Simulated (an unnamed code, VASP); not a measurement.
OsSe in VASP and in the unnamed code

INCAR

```
ALGO     = Normal         # electronic algorithm
EDIFF    = 1E-6           # SCF threshold, eV
ENCUT    = 520            # plane-wave cutoff, eV
GGA      = PE             # functional
ISIF     = 2              # what is computed and relaxed
ISMEAR   = 0              # smearing method
ISPIN    = 2              # spin polarisation
LASPH    = T              # aspherical terms in the spheres
LCHARG   = F              # write CHGCAR
LMAXMIX  = 4              # l up to which the mixer works
LORBIT   = 11             # projections on sites
LREAL    = F              # projectors in reciprocal space
LWAVE    = F              # write WAVECAR
MAGMOM   = 0.05 0         # initial moments
NBANDS   = 18             # bands
NELM     = 150            # most SCF steps
PREC     = Accurate       # precision mode
SIGMA    = 0.05           # smearing width, eV
```

Contents of KPOINTS:

```
k-points
0
Gamma
  10 10 10
```

Contents of POSCAR:

```
OsSe
1.0
    0.0000000000      2.7959617829      2.7959617829
    2.7546421506      0.0413196323      2.7546421506
    2.7546421506      2.7546421506      0.0413196323
Os Se
1 1
Direct
    0.0000000000      0.0000000000      0.0000000000
    0.2500000000      0.2500000000      0.2500000000
```

Input for the unnamed code:

```yaml
crystal:
  lattice:
    - [0.0, 2.7959617829, 2.7959617829]
    - [2.7546421506, 0.0413196323, 2.7546421506]
    - [2.7546421506, 2.7546421506, 0.0413196323]
  atoms:
    - { symbol: Os, position: [0.0, 0.0, 0.0], spin: 0.05 }
    - { symbol: Se, position: [0.25, 0.25, 0.25] }
basis:
  ecutwfc: 420
  ecutrho_ratio: 4
kpoints:
  mp_grid: { grid: [10, 10, 10] }
hamiltonian:
  xc: pbe
scf:
  occupations: { method: gaussian, width: 0.05 }
output:
  forces: true
  stress: true
  eigenvalues: true
  populations: true
magnetization:
  spin_polarized: true
```

Change from the starting cell: strain e4 = +0.03, atoms carried along.

Alike in both runs: task single point; functional PBE; k mesh 10 × 10 × 10; occupations gaussian, width 0.05 eV; collinear spin.

|  | VASP | unnamed code |
| --- | --- | --- |
| version | VASP 6.6.1 | unnamed code |
| potentials or method | VASP PAW PBE potentials, release 64 (Os, Se) | scalar-relativistic, plane waves, PAW |
| plane-wave cutoff (eV) | 520 | 420 |
| valence electrons in the cell | 14 | 32 |

The unnamed code gave:

| Quantity | Value |
| --- | --- |
| gap on the k mesh at the Fermi level (eV) | none |
| pressure (GPa) | 0.3 |
| traceless stress, the component that is largest in VASP (GPa) | -2.29 |
| rms of the force components (eV/Å) | 0.259 |
| net moment per atom (μB) | 0.00 |

**Question.** Which values does VASP return?

**Answer.** gap on the k mesh at the Fermi level (eV): none; pressure (GPa): 0.9; traceless stress, the component that is largest in VASP (GPa): -2.34; rms of the force components (eV/Å): 0.268; net moment per atom (μB): 0.00.

Atom by atom the forces differ by 0.009 eV/Å (rms over components). A gap of «none» marks a metal or a gap that the smearing closes. VASP's potentials hold 14 valence electrons a cell and the unnamed code's 32, so a difference there can come from the potentials and not from the codes. The unnamed code's warnings: seeded moment not kept.

Neither program's run includes spin-orbit coupling.

Run times:

- unnamed code: 9.5 s of wall time on 2 threads of an AMD EPYC 9R45 (Zen 5), started by `dft run input.yaml --threads 2 --pin off --max-ram 2662MiB --backend cpu --events-out ev --progress --plain --runs-dir out`.

Each time is that of a single run on a shared host, so it is rough. A run may also have computed things that aren't shown. The unnamed code was a development build. These times show the scale of the cost.
